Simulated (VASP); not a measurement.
Input of a VASP 6.6.1 run:

Contents of INCAR:

```
SYSTEM = RuS2
  ALGO = Normal
  EDIFF = 1E-6
  ENCUT = 520
  GGA = PE
  ISIF = 2
  ISMEAR = 0
  ISPIN = 2
  LASPH = .True.
  LCHARG = .True.
  LELF = .True.
  LMAXMIX = 4
  LORBIT = 11
  LREAL = .False.
  LVHAR = .True.
  LWAVE = .False.
  MAGMOM = 1 1 0 0 0 0
  NBANDS = 39
  NELM = 150
  PREC = Accurate
  SIGMA = 0.1
```

Contents of KPOINTS:

```
k-points
0
Gamma
  4 4 4
  0 0 0
```

The input POSCAR:

```
RuS2
1.0
    4.5622689412      0.0000000000      0.0000000000
    0.0000000000      4.5622689412      0.0000000000
    0.0000000000      0.0000000000      4.5622689412
Ru S
2 4
Direct
    0.0000000000      0.0000000000      0.0000000000
    0.5000000000      0.5000000000      0.5000000000
    0.2500000000      0.2500000000      0.2500000000
    0.2500000000      0.7500000000      0.7500000000
    0.7500000000      0.7500000000      0.2500000000
    0.7500000000      0.2500000000      0.7500000000
```

Potentials or basis: VASP PAW PBE potentials, release 64 (Ru_pv, S).

Launch:

```bash
$ cat potpaw_PBE.64/Ru_pv/POTCAR potpaw_PBE.64/S/POTCAR > POTCAR
$ mpirun -np 1 vasp_std > vasp.out
```

**Question.** Estimate the net moment.

**Answer.** 0.00 μB per cell.

**Question.** Predict the pressure.

**Answer.** 58.9 GPa.

**Question.** Predict the band gap on the k mesh.

**Answer.** Zero (filled and empty bands overlap).

Caveat: the cell stands under pressure.

The PBE single point behind this (6 atoms in its input) took 64 s on one MPI rank of Intel Xeon Platinum 8259CL (Skylake/Cascade Lake). The host was shared, so the time is rough.
